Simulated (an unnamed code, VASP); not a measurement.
# One calculation of Cd2TeO, two programs

File POSCAR:

```
Cd2TeO
1.0
    4.2051349569      0.0000000000      0.0000000000
    0.0000000000      4.2051349569      0.0000000000
    0.0000000000      0.0000000000      5.4007122309
O Cd Te
1 2 1
Direct
    0.0000000000      0.0000000000      0.0000000000
    0.0000000000      0.5000000000      0.8398944356
    0.5000000000      0.0000000000      0.1601055644
    0.5000000000      0.5000000000      0.5000000000
```

Contents of INCAR.step1:

```
PREC = Accurate
ENCUT = 520
ISMEAR = -1
SIGMA = 0.02
LREAL = False
LASPH = True
NELM = 80
NBANDS = 26
GGA = PE
ALGO = Normal
EDIFF = 1E-4
LWAVE = True
LCHARG = False
```

The input INCAR.step2:

```
PREC = Accurate
ENCUT = 520
EDIFF = 1E-7
ISMEAR = -1
SIGMA = 0.02
LREAL = False
LASPH = True
NELM = 80
ALGO = Normal
ISIF = 2
LWAVE = False
LCHARG = True
METAGGA = R2SCAN
LMIXTAU = True
LELF = True
LVHAR = True
NBANDS = 26
ISTART = 1
```

Contents of KPOINTS:

```
Automatic mesh
0
Gamma
  6 6 6
```

Input for the unnamed code:

```yaml
crystal:
  lattice:
    - [4.2051349569, 0.0, 0.0]
    - [0.0, 4.2051349569, 0.0]
    - [0.0, 0.0, 5.4007122309]
  atoms:
    - { symbol: O, position: [0.0, 0.0, 0.0] }
    - { symbol: Cd, position: [0.0, 0.5, 0.8398944356] }
    - { symbol: Te, position: [0.5, 0.5, 0.5] }
    - { symbol: Cd, position: [0.5, 0.0, 0.1601055644] }
kpoints:
  mp_grid: { grid: [6, 6, 6] }
  band_path:
    path:
      - [0.0, 0.0, 0.0]
      - [0.0, 0.5, 0.0]
      - [0.5, 0.5, 0.0]
      - [0.0, 0.0, 0.5]
      - [0.0, 0.5, 0.5]
      - [0.5, 0.5, 0.5]
      - [0.0, 0.0, 0.1]
    npoints: 1
hamiltonian:
  xc: r2scan
scf:
  occupations: { method: fermi_dirac, width: 0.02 }
  n_extra_bands: 5
output:
  forces: true
  stress: true
  eigenvalues: true
```

Alike in both runs: task single point; functional r2SCAN; k mesh 6 × 6 × 6; occupations fermi-dirac, width 0.02 eV; no spin polarisation.

```csv
,VASP,unnamed code
version,VASP 6.6.1,unnamed code
potentials or method,"VASP PAW PBE potentials, release 64 (O, Cd, Te)","plane waves, PAW"
plane-wave cutoff (eV),520,500
valence electrons in the cell,36,62
```

```tsv
	VASP	unnamed code	unnamed code less VASP
pressure (GPa)	0.5	0.0	-0.49
rms of the force components (eV/Å)	0.023	0.004	-0.0193
```

VASP's potentials were made for PBE, not for r2SCAN. With one functional, cell and mesh, what is left measures potentials, basis and numerics. VASP's potentials hold 36 valence electrons a cell and the unnamed code's 62, so a difference there can come from the potentials and not from the codes.

Neither program's run includes spin-orbit coupling.

How long it took:

- unnamed code: 14 s of wall time on 2 threads of an Arm Neoverse V2, started by `dft run input.yaml --threads 2 --pin off --max-ram 2764MiB --backend cpu --events-out ev --progress --plain --runs-dir out`.

Each run was timed once on a shared host, so it is rough. A time includes anything else that the run computed. The unnamed code was a development build. These times show the scale of the cost.
